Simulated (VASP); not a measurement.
Input of a VASP 6.6.1 run:

INCAR

```
ALGO     = Normal         # electronic algorithm
EDIFF    = 1E-6           # SCF threshold, eV
ENCUT    = 520            # plane-wave cutoff, eV
GGA      = PS             # functional
ISIF     = 2              # what is computed and relaxed
ISMEAR   = -1             # smearing method
ISPIN    = 2              # spin polarisation
LASPH    = True           # aspherical terms in the spheres
LCHARG   = True           # write CHGCAR
LELF     = True           # ELF
LORBIT   = 11             # projections on sites
LREAL    = Auto         
LVHAR    = True         
LWAVE    = False          # write WAVECAR
MAGMOM   = 0 0 0 0 0 0 0 0 0 0 0 0 0 0 0 0 1 0 0 0 0 0 0 0 0 0 0 0 0 0 0 0 0 # initial moments
NBANDS   = 92             # bands
NELM     = 150            # most SCF steps
PREC     = Accurate       # precision mode
SIGMA    = 0.05           # smearing width, eV
```

File KPOINTS:

```
k-points
0
Gamma
  1 1 1
```

POSCAR

```
B17N16
1.0
   10.0400000000      0.0000000000      0.0000000000
   -5.0200000000      8.6948950000      0.0000000000
    0.0000000000      0.0000000000     11.0000000000
B N
17 16
Direct
   -0.0000771294      0.0027778303      0.0869820753
   -0.0002713180      0.2526033617      0.0847859202
   -0.0012557700      0.5018059479      0.0848785148
   -0.0008155034      0.7523458351      0.0897532753
    0.2509712742      0.0042685087      0.0929119848
    0.2499490676      0.2525935813      0.0848371699
    0.2494187190      0.5017628820      0.0849329837
    0.2447508248      0.7491170964      0.0931955157
    0.5034766475      0.0099184338      0.1243470581
    0.4995811840      0.2529262676      0.0906100712
    0.5001208440      0.5018112713      0.0849642123
    0.5014145998      0.7491121462      0.0933567208
    0.7503741854      0.0042883463      0.0928270231
    0.7504022469      0.2529158900      0.0905860129
    0.7496507578      0.5022640069      0.0883122606
    0.7502065618      0.7523573554      0.0897479046
    0.4377155078      0.8779283932      0.2484019963
    0.1663167976      0.0859365817      0.0862464390
    0.1664860303      0.3358979599      0.0842798298
    0.1656338062      0.5849692406      0.0850665385
    0.1664975127      0.8357865399      0.0937183796
    0.4158427417      0.0880705094      0.0979686808
    0.4164203314      0.3362281650      0.0844156613
    0.4163887741      0.5849623105      0.0851454648
    0.4145150545      0.8320280218      0.1070863968
    0.6692766082      0.0880615984      0.0979690938
    0.6667266254      0.3363880433      0.0909284460
    0.6666593687      0.5861225950      0.0874444244
    0.6663496711      0.8358061760      0.0936732810
    0.9166873511      0.0859452722      0.0861714578
    0.9168664049      0.3362202016      0.0843579125
    0.9165095799      0.5861101128      0.0873818355
    0.9164638426      0.8358798175      0.0890793586
```

Potentials or basis: VASP PAW PBE potentials, release 64 (B, N).

Launch:

```console
$ cat potpaw_PBE.64/B/POTCAR potpaw_PBE.64/N/POTCAR > POTCAR
$ mpirun -np 1 vasp_gam > vasp.out
```

**Question.** Estimate the band gap on the k mesh.

**Answer.** 1.04 eV.

**Question.** Estimate the site moments.

**Answer.** B +0.00, -0.00, +0.12, +0.30 (each value once); N -0.00, +0.00, +0.01, +0.03 (each value once) μB.

**Question.** Predict the largest force.

**Answer.** 0.032 eV/Å.

**Question.** Estimate the net moment.

**Answer.** 1.00 μB per cell.

Forces on the atoms (eV/Å):
```
B   -0.001  0.000 -0.009
B    0.009  0.000 -0.006
B    0.005  0.005 -0.001
B    0.009  0.009 -0.005
B    0.001  0.002  0.003
B   -0.011  0.002 -0.006
B   -0.003 -0.003  0.013
B   -0.008 -0.008  0.004
B    0.001 -0.013  0.003
B    0.010  0.005  0.002
B   -0.004  0.005 -0.004
B    0.004 -0.006 -0.013
B   -0.006  0.000  0.009
B   -0.010  0.007  0.003
B    0.004 -0.001 -0.003
B   -0.005  0.008 -0.004
B   -0.002  0.015  0.026
N   -0.002  0.000  0.001
N    0.000 -0.012 -0.003
N   -0.007 -0.001 -0.007
N    0.002  0.007 -0.007
N    0.001 -0.007  0.002
N    0.006  0.000  0.003
N    0.010  0.004 -0.001
N    0.009 -0.025 -0.019
N   -0.001 -0.005 -0.005
N   -0.002  0.014  0.002
N    0.002 -0.003  0.003
N   -0.006  0.003 -0.001
N    0.005  0.000  0.000
N   -0.005  0.001  0.003
N   -0.006 -0.002  0.004
N    0.000  0.000  0.011
```

Caveat: the k points lie up to 0.72 Å⁻¹ apart; the PAW data sets were made with another functional, which shifts forces and pressure a little.

Run time: the PBEsol single point behind this (33 atoms in its input) needed 6.8 min on one MPI rank of AMD EPYC 9R45 (Zen 5). The host was shared, so the time is rough.
